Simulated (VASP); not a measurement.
# W8AuC8 in VASP: single point with PBEsol

Aim: the single point of W8AuC8 with PBEsol.

All numbers are computed with VASP 6.6.1; they aren't measurements. Logs are shortened: lines on timing, memory, paths and dates and some standing lists are left out, and cuts for length are marked.

## Step 1: The cell of the first run

The cell holds a slab with vacuum, 17 atoms: a = 5.710 Å, b = 5.710 Å, c = 15.205 Å, α = 90.00°, β = 90.00°, γ = 120.00°.

## Step 2: Single point, PBEsol

INCAR

```
ALGO     = Normal         # electronic algorithm
EDIFF    = 1E-6           # SCF threshold, eV
ENCUT    = 520            # plane-wave cutoff, eV
GGA      = PS             # functional
GGA_COMPAT= F            
ISIF     = 2              # what is computed and relaxed
ISMEAR   = 0              # smearing method
LASPH    = T              # aspherical terms in the spheres
LCHARG   = F              # write CHGCAR
LREAL    = Auto         
LWAVE    = F              # write WAVECAR
NBANDS   = 96             # bands
NELM     = 120            # most SCF steps
NELMDL   = -8           
PREC     = Accurate       # precision mode
SIGMA    = 0.1            # smearing width, eV
```

KPOINTS

```
k-points
0
Gamma
  5 5 1
```

POSCAR

```
W8AuC8
1.0
    5.7102600000      0.0000000000      0.0000000000
   -2.8551300000      4.9452300000      0.0000000000
    0.0000000000      0.0000000000     15.2045300000
W C Au
8 8 1
Direct
    0.0000000000      0.0000000000      0.0657698725
    0.0022268844      0.0010616291      0.2529744096
    0.0000000000      0.5000000000      0.0657698725
    0.0028015903      0.4999642079      0.2567384852
    0.5000000000      0.0000000000      0.0657698725
    0.5030650256      0.0006812625      0.2532350556
    0.5000000000      0.5000000000      0.0657698725
    0.5014727606      0.4985800458      0.2494815032
    0.3332109983      0.1650521816      0.1514405904
    0.3384059816      0.1721400218      0.3255937540
    0.3330674184      0.6660563816      0.1534559108
    0.3454844776      0.6706539433      0.3340256489
    0.8347381188      0.1678854169      0.1533144398
    0.8351941361      0.1655625724      0.3299218720
    0.8349958805      0.6661204838      0.1534075700
    0.8329340567      0.6701018962      0.3335011342
    0.6086908580      0.6970603996      0.4338894395
```

Potentials or basis: VASP PAW PBE potentials, release 64 (W_sv, C, Au_sv_GW).

Started as:

```sh
$ cat potpaw_PBE.64/W_sv/POTCAR potpaw_PBE.64/C/POTCAR potpaw_PBE.64/Au_sv_GW/POTCAR > POTCAR
$ mpirun -np 1 vasp_std > vasp.out
```

OUTCAR:

```text
EDIFF = 1E-6
   ENCUT = 520
   GGA = PS
   ISIF = 2
   ISMEAR = 0
   LASPH = T
   LREAL = Auto
   NELM = 120
   NELMDL = -8
   PREC = Accurate

 ion  position               nearest neighbor table
   1  0.000  0.000  0.066-   9 2.10  13 2.12  15 2.12   2 2.85   7 2.86   3 2.86   3 2.86   7 2.86
                             5 2.86   5 2.86
   2  0.002  0.001  0.253-  10 2.00  14 2.01  16 2.04  13 2.24  15 2.24   9 2.25   1 2.85   8 2.85
                             4 2.85   6 2.85   6 2.86   4 2.86   8 2.86
   3  0.000  0.500  0.066-  15 2.11  13 2.11  11 2.12   5 2.86   1 2.86   1 2.86   5 2.86   7 2.86
                             7 2.86   4 2.90
   4  0.003  0.500  0.257-  14 1.99  16 2.05  12 2.06  11 2.27  13 2.27  15 2.28   2 2.85   6 2.85
                             8 2.85   6 2.86   8 2.86   2 2.86   3 2.90
   5  0.500  0.000  0.066-   9 2.10  11 2.12  13 2.12   6 2.85   7 2.86   3 2.86   7 2.86   3 2.86
                             1 2.86   1 2.86
   6  0.503  0.001  0.253-  10 1.99  14 2.01  12 2.04  13 2.24  11 2.25   9 2.26   8 2.85   2 2.85
                             5 2.85   4 2.85   4 2.86   2 2.86   8 2.86
   7  0.500  0.500  0.066-   9 2.11  11 2.12  15 2.13   8 2.79   1 2.86   5 2.86   5 2.86   1 2.86
                             3 2.86   3 2.86
   8  0.501  0.499  0.249-  10 1.99  12 2.07  16 2.08  15 2.20  11 2.21   9 2.22   7 2.79   2 2.85
                             6 2.85   4 2.85   4 2.86   6 2.86   2 2.86  17 2.97
   9  0.333  0.165  0.151-   5 2.10   1 2.10   7 2.11   8 2.22   2 2.25   6 2.26
  10  0.338  0.172  0.326-   8 1.99   6 1.99   2 2.00
  11  0.333  0.666  0.153-   7 2.12   3 2.12   5 2.12   8 2.21   6 2.25   4 2.27
  12  0.345  0.671  0.334-   6 2.04   4 2.06   8 2.07  17 2.09
  13  0.835  0.168  0.153-   3 2.11   1 2.12   5 2.12   6 2.24   2 2.24   4 2.27
  14  0.835  0.166  0.330-   4 1.99   2 2.01   6 2.01
  15  0.835  0.666  0.153-   3 2.11   1 2.12   7 2.13   8 2.20   2 2.24   4 2.28
  16  0.833  0.670  0.334-   2 2.04   4 2.05  17 2.05   8 2.08
  17  0.609  0.697  0.434-  16 2.05  12 2.09   8 2.97

  LATTYP: Found a hexagonal cell.
 ALAT       =     5.7102600000
 C/A-ratio  =     2.6626686000

  Lattice vectors:

 A1 = (   5.7102600000,   0.0000000000,   0.0000000000)
 A2 = (  -2.8551300000,   4.9452300000,   0.0000000000)
 A3 = (   0.0000000000,   0.0000000000,  15.2045300000)

Analysis of symmetry for initial positions (statically):
=====================================================================
 Subroutine PRICEL returns:
 Original cell was already a primitive cell.

 Routine SETGRP: Setting up the symmetry group for a
 hexagonal supercell.

 Subroutine GETGRP returns: Found  1 space group operations
 (whereof  1 operations were pure point group operations)
 out of a pool of 24 trial point group operations.

The static configuration has the point symmetry C_1 .

[... 141 lines left out ...]
   NELECT =     163.0000    total number of electrons
   NUPDOWN=      -1.0000    fix difference up-down
   EMIN   =  10.00;   EMAX   =-10.00  energy-range for DOS
   EFERMI =   0.00;   METHOD = LEGACY
   ISMEAR =     0;   SIGMA  =   0.10  broadening in eV -4-tet -1-fermi 0-gaus
   EFERMI_NEDOS =   21; number of points for ismear=-14 and -15
   IALGO  =     38    algorithm
   IMIX   =      4    mixing-type and parameters
     AMIX     =   0.40;   BMIX     =  1.00
     AMIX_MAG =   1.60;   BMIX_MAG =  1.00
  volume/ion in A,a.u.               =      25.26       170.44
  Fermi-wavevector in a.u.,A,eV,Ry     =   1.185402  2.240085 19.118599  1.405177
  Thomas-Fermi vector in A             =   2.321596
   LORBIT       =      0    0 simple, 1 ext, 2 COOP (PROOUT), +10 PAW based schemes
   GGA     = PS    functional components
   LHFCALC =     F    Hartree Fock is set to
   AEXX    =    0.0000 exact exchange contribution
   IVDW    =     0    specifies the selected vdW correction
   LEPSILON=     F    determine dielectric tensor
   LRPA    =     F    only Hartree local field effects (RPA)
 non-spin polarized calculation
 Gauss-broadening in eV      SIGMA  =   0.10
  energy-cutoff  :      520.00
  volume of cell :      429.35
 maximum number of plane-waves:     11613
   NGX = 21   NGY = 21   NGZ = 57

 number of electron     163.0000006 magnetization

 Free energy of the ion-electron system (eV)
  ---------------------------------------------------
  ext. energy  EPLUGINS =         0.00000000
  ---------------------------------------------------
  free energy    TOTEN  =      -174.85139047 eV

  energy without entropy =     -174.80893267  energy(sigma->0) =     -174.83016157

 E-fermi :   1.8017     XC(G=0):  -7.2474

 val. band max:        1.7251016949   @ k =   0.2000   0.2000   0.0000
 cond. band min:       1.8197476946   @ k =   0.0000   0.2000   0.0000
 fundamental gap:      0.0946459997
 Fermi energy:         1.8017295196

 k-point     1 :       0.0000    0.0000    0.0000
  band No.  band energies     occupation
      1    -103.9594      2.00000
      2     -72.0848      2.00000
      3     -72.0681      2.00000
      4     -72.0160      2.00000
      5     -72.0053      2.00000
      6     -72.0040      2.00000
[... 1237 lines left out ...]
     92       4.0174      0.00000
     93       4.0701      0.00000
 [bands above 93 left out]

------------------------ aborting loop because EDIFF is reached ----------------------------------------

  FORCE on cell =-STRESS in cart. coord.  units (eV):
  Direction    XX          YY          ZZ          XY          YZ          ZX
  --------------------------------------------------------------------------------------
  -------------------------------------------------------------------------------------
  Total       12.1102885     14.5756201      1.0081872     -0.2070842     -0.0791089     -1.0606107
  in kB       45.1907649     54.3903991      3.7621524     -0.7727558     -0.2952030     -3.9577760
  external PRESSURE =      34.4477721 kB  Pullay stress =       0.0000000 kB

 VOLUME and BASIS-vectors are now :
 -----------------------------------------------------------------------------
  energy-cutoff  :      520.00
  volume of cell :      429.35
      direct lattice vectors                 reciprocal lattice vectors
     5.710260000  0.000000000  0.000000000     0.175123374  0.101107532  0.000000000
    -2.855130000  4.945230000  0.000000000     0.000000000  0.202215064  0.000000000
     0.000000000  0.000000000 15.204530000     0.000000000  0.000000000  0.065769873

 POSITION                                       TOTAL-FORCE (eV/Angst)
 -----------------------------------------------------------------------------------
      0.00000      0.00000      1.00000        -0.015835     -0.075025     -0.155990
      0.00968      0.00525      3.84636        -0.011744     -0.005881     -0.032316
     -1.42756      2.47261      1.00000         0.062063      0.057759      0.376216
     -1.41146      2.47244      3.90359        -0.005602      0.035991     -0.004798
      2.85513      0.00000      1.00000         0.114682     -0.071530     -0.116867
      2.87069      0.00337      3.85032        -0.006234     -0.001431     -0.034429
[... 9 lines left out ...]
      2.84304      3.31381      5.07073         0.008686     -0.012773      0.065055
      1.48559      3.44712      6.59708        -0.156270      0.006182      0.023697
 -----------------------------------------------------------------------------------
    total drift:                                0.006377      0.019476     -0.003010

  FREE ENERGIE OF THE ION-ELECTRON SYSTEM (eV)
  ---------------------------------------------------
  free  energy   TOTEN  =      -174.8513904672 eV

  energy  without entropy=     -174.8089326681  energy(sigma->0) =     -174.83016157
```

It took 38 min on 1 thread of Intel Xeon Platinum 8375C at 2.90GHz (Ice Lake), shared host; peak memory 0.69 GiB.

Results:

* Free energy: -174.8514 eV
* Largest force: 0.386 eV/Å
* Band gap on the k mesh: zero (an odd number of electrons rules out a gap without spin polarisation)

Forces on the atoms (eV/Å):
```
W   -0.016 -0.075 -0.156
W   -0.012 -0.006 -0.032
W    0.062  0.058  0.376
W   -0.006  0.036 -0.005
W    0.115 -0.072 -0.117
W   -0.006 -0.001 -0.034
W    0.056  0.075 -0.352
W   -0.005  0.033 -0.037
C   -0.006  0.011 -0.003
C    0.003 -0.029  0.114
C   -0.003  0.003 -0.004
C   -0.030 -0.008  0.069
C    0.000  0.003 -0.014
C   -0.003 -0.026  0.112
C   -0.001  0.005 -0.004
C    0.009 -0.013  0.065
Au  -0.156  0.006  0.024
```

Levels at points of the mesh, in eV from the Fermi level:
| k point | band 80 | band 81 | band 82 | band 83 | band 84 | band 85 |
| --- | --- | --- | --- | --- | --- | --- |
| (0.00, 0.00, 0.00) | 0.22 | 0.46 | 0.47 | 0.49 | 0.99 | 1.09 |

Caveat: there is no dipole correction, which matters where the two faces differ; the PAW data sets were made with another functional, which shifts forces and pressure a little; spin-orbit coupling is left out, which moves the levels of the heavy elements; an odd number of electrons without spin polarisation forces a metal; a magnetic or distorted state may lie lower.

The gap in the log of VASP goes by the Fermi energy; the results here count the filled bands.